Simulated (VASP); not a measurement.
# SnSe2 (P-3m1) in VASP: single point with LDA

Aim: the single point of SnSe2 with LDA.

Everything below comes from runs of VASP 6.6.1. Logs are shortened: lines on timing, memory, paths and dates and some standing lists are left out, and cuts for length are marked.

## (1) The cell of the first run

The structure is trigonal, space group P-3m1 (No. 164). Conventional cell: a = 3.811 Å, b = 3.811 Å, c = 6.136 Å, α = 90.00°, β = 90.00°, γ = 120.00°. Sn (site symmetry -3m) has 6 Se at 2.68 Å within 3.5 Å. Se (site symmetry 3m) has 3 Sn at 2.68 Å within 3.5 Å.

## (2) Single point, LDA

The input, INCAR:

```
SYSTEM = SnSe2
PREC     = Accurate       ! precision mode
ENCUT    = 500            ! plane-wave cutoff, eV
EDIFF    = 1E-6           ! SCF threshold, eV
ISMEAR   = 0              ! smearing method
SIGMA    = 0.01           ! smearing width, eV
LREAL    = .False.        ! projectors in reciprocal space
LASPH    = .True.         ! aspherical terms in the spheres
NELM     = 120            ! most SCF steps
ALGO     = Normal         ! electronic algorithm
ISIF     = 2              ! what is computed and relaxed
LWAVE    = .False.        ! write WAVECAR
LCHARG   = .True.         ! write CHGCAR
GGA      = CA             ! functional
LELF     = .True.         ! ELF
LVHAR    = .True.       
NBANDS   = 20             ! bands
GGA_COMPAT= .False.
```

The input, KPOINTS:

```
Automatic mesh
0
Gamma
  6 6 2
  0 0 0
```

The input, POSCAR:

```
SnSe2
1.0
    3.8110000000      0.0000000000      0.0000000000
   -1.9055000000      3.3004200000      0.0000000000
    0.0000000000      0.0000000000      6.1360000000
Sn Se
1 2
Direct
    0.0000000000      0.0000000000      0.0000000000
    0.3333333333      0.6666666667      0.2490000000
    0.6666666667      0.3333333333      0.7510000000
```

Potentials or basis: VASP PAW LDA potentials, release 64 (Sn_d, Se).

Launch:

```console
cat potpaw_LDA.64/Sn_d/POTCAR potpaw_LDA.64/Se/POTCAR > POTCAR
mpirun -np 1 vasp_std > vasp.out
```

OUTCAR:

```text
SYSTEM = SnSe2
   PREC = Accurate
   ENCUT = 500
   EDIFF = 1E-6
   ISMEAR = 0
   LREAL = .False.
   LASPH = .True.
   NELM = 120
   ISIF = 2
   GGA = CA

 ion  position               nearest neighbor table
   1  0.000  0.000  0.000-   2 2.68   3 2.68   3 2.68   2 2.68   3 2.68   2 2.68
   2  0.333  0.667  0.249-   1 2.68   1 2.68   1 2.68
   3  0.667  0.333  0.751-   1 2.68   1 2.68   1 2.68

  LATTYP: Found a hexagonal cell.
 ALAT       =     3.8110000000
 C/A-ratio  =     1.6100760955

  Lattice vectors:

 A1 = (   3.8110000000,   0.0000000000,   0.0000000000)
 A2 = (  -1.9055000000,   3.3004200000,   0.0000000000)
 A3 = (   0.0000000000,   0.0000000000,   6.1360000000)

Analysis of symmetry for initial positions (statically):
=====================================================================
 Subroutine PRICEL returns:
 Original cell was already a primitive cell.

 Routine SETGRP: Setting up the symmetry group for a
 hexagonal supercell.

 Subroutine GETGRP returns: Found 12 space group operations
 (whereof 12 operations were pure point group operations)
 out of a pool of 24 trial point group operations.

The static configuration has the point symmetry D_3d.

Analysis of symmetry for dynamics (positions and initial velocities):
=====================================================================
 Subroutine PRICEL returns:
 Original cell was already a primitive cell.

 Routine SETGRP: Setting up the symmetry group for a
 hexagonal supercell.

 Subroutine GETGRP returns: Found 12 space group operations
 (whereof 12 operations were pure point group operations)
 out of a pool of 24 trial point group operations.

The dynamic configuration has the point symmetry D_3d.

 Subroutine INISYM returns: Found 12 space group operations
 (whereof 12 operations are pure point group operations),
 and found     1 'primitive' translations

----------------------------------------------------------------------------------------

                                     Primitive cell

  volume of cell :      77.1780

  direct lattice vectors                    reciprocal lattice vectors
     3.811000000  0.000000000  0.000000000     0.262398321  0.151495870  0.000000000
    -1.905500000  3.300420000  0.000000000     0.000000000  0.302991740  0.000000000
     0.000000000  0.000000000  6.136000000     0.000000000  0.000000000  0.162972621

  length of vectors
     3.811000000  3.810997563  6.136000000     0.302991547  0.302991740  0.162972621

  position of ions in fractional coordinates (direct lattice)
     0.000000000  0.000000000  0.000000000
     0.333333333  0.666666667  0.249000000
     0.666666667  0.333333333  0.751000000

  ion indices of the primitive-cell ions
   primitive index   ion index
                 1           1
                 2           2
                 3           3

----------------------------------------------------------------------------------------

 KPOINTS: Automatic mesh

Automatic generation of k-mesh.
 Grid dimensions read from file:
 generate k-points for:    6    6    2

 Generating k-lattice:

  Cartesian coordinates                     Fractional coordinates (reciprocal lattice)
     0.043733053  0.025249312  0.000000000     0.166666667  0.000000000  0.000000000
     0.000000000  0.050498623  0.000000000     0.000000000  0.166666667  0.000000000
     0.000000000  0.000000000  0.081486310     0.000000000  0.000000000  0.500000000

  Length of vectors
     0.050498591  0.050498623  0.081486310

  Shift w.r.t. Gamma in fractional coordinates (k-lattice)
     0.000000000  0.000000000  0.000000000

 Subroutine IBZKPT returns following result:
 ===========================================

 Found     14 irreducible k-points:

 Following reciprocal coordinates:
            Coordinates               Weight
  0.000000  0.000000  0.000000      1.000000
  0.166667 -0.000000  0.000000      6.000000
  0.333333  0.000000  0.000000      6.000000
  0.500000 -0.000000  0.000000      3.000000
  0.166667  0.166667  0.000000      6.000000
  0.333333  0.166667  0.000000     12.000000
  0.333333  0.333333  0.000000      2.000000
  0.000000  0.000000  0.500000      1.000000
  0.166667 -0.000000  0.500000      6.000000
  0.333333  0.000000  0.500000      6.000000
  0.500000 -0.000000  0.500000      3.000000
  0.166667  0.166667  0.500000      6.000000
  0.333333  0.166667  0.500000     12.000000
  0.333333  0.333333  0.500000      2.000000
   k-points           NKPTS =     14   k-points in BZ     NKDIM =     14   number of bands    NBANDS=     20
   number of dos      NEDOS =    301   number of ions     NIONS =      3
   total plane-waves  NPLWV =  37632
   dimension x,y,z NGX =    28 NGY =   28 NGZ =   48
   dimension x,y,z NGXF=    56 NGYF=   56 NGZF=   96
   ions per type =               1   2
   NGX,Y,Z   is equivalent  to a cutoff of  12.21, 12.21, 13.00 a.u.
   NGXF,Y,Z  is equivalent  to a cutoff of  24.43, 24.43, 26.01 a.u.
 SYSTEM =  SnSe2
   PREC   = accura    normal or accurate (medium, high low for compatibility)
   ISTART =      0    job   : 0-new  1-cont  2-samecut
   ICHARG =      2    charge: 1-file 2-atom 10-const
   ISPIN  =      1    spin polarized calculation?
   LNONCOLLINEAR =      F non collinear calculations
   LSORBIT =      F    spin-orbit coupling
   LASPH  =      T    aspherical Exc in radial PAW
   ENCUT  =  500.0 eV  36.75 Ry    6.06 a.u.   6.95  6.95 11.19*2*pi/ulx,y,z
   NELM   =    120;   NELMIN=  2; NELMDL= -5     # of ELM steps
   EDIFF  = 0.1E-05   stopping-criterion for ELM
   LREAL  =      F    real-space projection
   EDIFFG = 0.1E-04   stopping-criterion for IOM
   NSW    =      0    number of steps for IOM
   IBRION =     -1    ionic relax: 0-MD 1-quasi-New 2-CG
   NFREE  =      0    steps in history (QN), initial steepest desc. (CG)
   ISIF   =      2    stress and relaxation
   ISYM   =      2    0-nonsym 1-usesym 2-fastsym
   POTIM  = 0.5000    time-step for ionic-motion
   TEBEG  =    0.0;   TEEND  =   0.0 temperature during run
   PSTRESS=    0.0 pullay stress
   NELECT =      26.0000    total number of electrons
   NUPDOWN=      -1.0000    fix difference up-down
   EMIN   =  10.00;   EMAX   =-10.00  energy-range for DOS
   EFERMI =   0.00;   METHOD = LEGACY
   ISMEAR =     0;   SIGMA  =   0.01  broadening in eV -4-tet -1-fermi 0-gaus
   EFERMI_NEDOS =   21; number of points for ismear=-14 and -15
   IALGO  =     38    algorithm
   IMIX   =      4    mixing-type and parameters
     AMIX     =   0.40;   BMIX     =  1.00
     AMIX_MAG =   1.60;   BMIX_MAG =  1.00
  volume/ion in A,a.u.               =      25.73       173.61
  Fermi-wavevector in a.u.,A,eV,Ry     =   1.139116  2.152618 17.654732  1.297586
  Thomas-Fermi vector in A             =   2.275820
   LORBIT       =      0    0 simple, 1 ext, 2 COOP (PROOUT), +10 PAW based schemes
   GGA     = CA    functional components
   LHFCALC =     F    Hartree Fock is set to
   AEXX    =    0.0000 exact exchange contribution
   IVDW    =     0    specifies the selected vdW correction
   LEPSILON=     F    determine dielectric tensor
   LRPA    =     F    only Hartree local field effects (RPA)
 non-spin polarized calculation
 Gauss-broadening in eV      SIGMA  =   0.01
  energy-cutoff  :      500.00
  volume of cell :       77.18
 maximum number of plane-waves:      1968
 NGX is ok and might be reduce to    28
   NGX = 13   NGY = 13   NGZ = 23

 number of electron      26.0000008 magnetization

 Free energy of the ion-electron system (eV)
  ---------------------------------------------------
  ext. energy  EPLUGINS =         0.00000000
  ---------------------------------------------------
  free energy    TOTEN  =       -13.75329272 eV

  energy without entropy =      -13.75329272  energy(sigma->0) =      -13.75329272

 E-fermi :   4.1523     XC(G=0):  -9.7808

 val. band max:        4.0960068349   @ k =   0.0000   0.0000   0.0000
 cond. band min:       4.8596516267   @ k =   0.5000  -0.0000   0.5000
 fundamental gap:      0.7636447918
 Fermi energy:         4.1523172360

 k-point     1 :       0.0000    0.0000    0.0000
  band No.  band energies     occupation
      1     -17.0898      2.00000
      2     -17.0898      2.00000
      3     -17.0478      2.00000
      4     -17.0323      2.00000
      5     -17.0323      2.00000
      6      -9.9442      2.00000
[... 12 lines left out ...]
     19      13.0320      0.00000
     20      13.0320      0.00000

 k-point     2 :       0.1667   -0.0000    0.0000
  band No.  band energies     occupation
      1     -17.1043      2.00000
      2     -17.0814      2.00000
      3     -17.0420      2.00000
      4     -17.0355      2.00000
      5     -17.0294      2.00000
      6      -9.6671      2.00000
[... 12 lines left out ...]
     19      12.2523      0.00000
     20      13.2832      0.00000

 k-point     3 :       0.3333    0.0000    0.0000
  band No.  band energies     occupation
      1     -17.1363      2.00000
      2     -17.0716      2.00000
      3     -17.0508      2.00000
      4     -17.0186      2.00000
      5     -17.0162      2.00000
      6      -8.9229      2.00000
[... 12 lines left out ...]
     19      12.8752      0.00000
     20      13.7194      0.00000

 k-point     4 :       0.5000   -0.0000    0.0000
  band No.  band energies     occupation
      1     -17.1529      2.00000
      2     -17.0699      2.00000
      3     -17.0557      2.00000
      4     -17.0091      2.00000
      5     -17.0062      2.00000
      6      -8.2673      2.00000
[... 199 lines left out ...]
 k-point    13 :       0.3333    0.1667    0.5000
  band No.  band energies     occupation
      1     -17.1373      2.00000
      2     -17.0831      2.00000
      3     -17.0463      2.00000
      4     -17.0197      2.00000
      5     -17.0081      2.00000
      6      -8.2396      2.00000
[... 12 lines left out ...]
     19      12.3450      0.00000
     20      13.6770      0.00000

 k-point    14 :       0.3333    0.3333    0.5000
  band No.  band energies     occupation
      1     -17.1126      2.00000
      2     -17.1126      2.00000
      3     -17.0285      2.00000
      4     -17.0285      2.00000
      5     -17.0132      2.00000
      6      -7.7816      2.00000
[... 12 lines left out ...]
     19      13.0497      0.00000
     20      13.0737      0.00000

------------------------ aborting loop because EDIFF is reached ----------------------------------------

  FORCE on cell =-STRESS in cart. coord.  units (eV):
  Direction    XX          YY          ZZ          XY          YZ          ZX
  --------------------------------------------------------------------------------------
  -------------------------------------------------------------------------------------
  Total        0.2568756      0.2568752      0.8987299     -0.0000000      0.0000000      0.0000000
  in kB        5.3326114      5.3326023     18.6571912     -0.0000000      0.0000000      0.0000000
  external PRESSURE =       9.7741349 kB  Pullay stress =       0.0000000 kB

 VOLUME and BASIS-vectors are now :
 -----------------------------------------------------------------------------
  energy-cutoff  :      500.00
  volume of cell :       77.18
      direct lattice vectors                 reciprocal lattice vectors
     3.811000000  0.000000000  0.000000000     0.262398321  0.151495870  0.000000000
    -1.905500000  3.300420000  0.000000000     0.000000000  0.302991740  0.000000000
     0.000000000  0.000000000  6.136000000     0.000000000  0.000000000  0.162972621

 POSITION                                       TOTAL-FORCE (eV/Angst)
 -----------------------------------------------------------------------------------
      0.00000      0.00000      0.00000        -0.000000      0.000000      0.000000
     -0.00000      2.20028      1.52786         0.000000      0.000000      0.501744
      1.90550      1.10014      4.60814        -0.000000     -0.000000     -0.501744
 -----------------------------------------------------------------------------------
    total drift:                                0.000000      0.000000      0.000000

  FREE ENERGIE OF THE ION-ELECTRON SYSTEM (eV)
  ---------------------------------------------------
  free  energy   TOTEN  =       -13.7532927191 eV

  energy  without entropy=      -13.7532927191  energy(sigma->0) =      -13.75329272
```

Wall time 8.4 s (1 thread of Intel Xeon 6975P-C (Granite Rapids), shared host); peak memory 0.16 GiB.

Results:

```
Free energy            : -13.7533 eV
Pressure               : 1.0 GPa
Largest force          : 0.502 eV/Å
Band gap on the k mesh : 0.76 eV (least direct gap 0.90 eV)
```

Forces in eV/Å, atoms in the order of the input:
```
Sn   0.000  0.000  0.000
Se   0.000  0.000  0.502
Se   0.000  0.000 -0.502
```

Caveat: the k points lie up to 0.51 Å⁻¹ apart; spin-orbit coupling is left out, which moves the levels of the heavy elements. A k mesh can miss the band edges.
